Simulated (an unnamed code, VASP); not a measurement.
**One calculation of MgI, two programs**

Contents of INCAR:

```
ALGO = Normal
EDIFF = 1E-6
ENCUT = 520
GGA = PS
ISIF = 2
ISMEAR = 0
LASPH = True
LCHARG = False
LREAL = False
LWAVE = False
NBANDS = 17
NELM = 60
PREC = Accurate
SIGMA = 0.1
```

File KPOINTS:

```
k-points
0
Gamma
  6 6 4
```

POSCAR

```
MgI
1.0
    4.2816311788      0.0000000000      0.0000000000
   -2.1408155894      3.7080013705      0.0000000000
    0.0000000000      0.0000000000      7.0499808268
Mg I
2 2
Direct
    0.6666666667      0.3333333333      0.8737575151
    0.3333333333      0.6666666667      0.3737575151
    0.6666666667      0.3333333333      0.5012424849
    0.3333333333      0.6666666667      0.0012424849
```

Input for the unnamed code:

```yaml
crystal:
  lattice:
    - [4.2816311788, 0.0, 0.0]
    - [-2.1408155894, 3.7080013705, 0.0]
    - [0.0, 0.0, 7.0499808268]
  atoms:
    - { symbol: Mg, position: [0.6666666667, 0.3333333333, 0.8737575151] }
    - { symbol: Mg, position: [0.3333333333, 0.6666666667, 0.3737575151] }
    - { symbol: I, position: [0.6666666667, 0.3333333333, 0.5012424849] }
    - { symbol: I, position: [0.3333333333, 0.6666666667, 0.0012424849] }
basis:
  ecutwfc: 420
kpoints:
  mp_grid: { grid: [6, 6, 4] }
hamiltonian:
  xc: pbesol
scf:
  occupations: { method: gaussian, width: 0.1 }
output:
  forces: true
  stress: true
  eigenvalues: true
```

Alike in both runs: task single point; functional PBEsol; k mesh 6 × 6 × 4; occupations gaussian, width 0.1 eV; no spin polarisation.

|  | VASP | unnamed code |
| --- | --- | --- |
| version | VASP 6.6.1 | unnamed code |
| potentials or method | VASP PAW PBE potentials, release 64 (Mg, I), cutoff 520 eV | scalar-relativistic, plane waves, PAW |
| valence electrons in the cell | 18 | 54 |

The unnamed code gave:

* gap on the k mesh at the Fermi level (eV): none
* pressure (GPa): 11.7
* traceless stress, the component that is largest in VASP (GPa): 1.45
* rms of the force components (eV/Å): 0.125

Q: Which values does VASP return?

A: gap on the k mesh at the Fermi level (eV): none; pressure (GPa): 11.7; traceless stress, the component that is largest in VASP (GPa): 1.44; rms of the force components (eV/Å): 0.126.

VASP's potentials were made for PBE, not for PBEsol. Atom by atom the forces differ by 0.001 eV/Å (rms over components). A gap of «none» marks a metal or a gap that the smearing closes. VASP's potentials hold 18 valence electrons a cell and the unnamed code's 54, so a difference there can come from the potentials and not from the codes.

Neither program's run includes spin-orbit coupling.

Cost of the runs:

|  | unnamed code | VASP |
| --- | --- | --- |
| wall time | 7.7 s | not given |
| run on | 1 thread | 1 core |
| processor | Arm Neoverse V1 | Intel Xeon 6975P-C (Granite Rapids) |
| launch command | `dft run input.yaml --threads 1 --pin off --max-ram 2560MiB --backend cpu --events-out ev --progress --plain --runs-dir out` | `mpirun -np 1 vasp_std > vasp.out` |

Each time is that of a single run on a host shared with other jobs, which can slow it. A run may also have computed things that aren't shown. The unnamed code was a development build. These times show the scale of the cost.
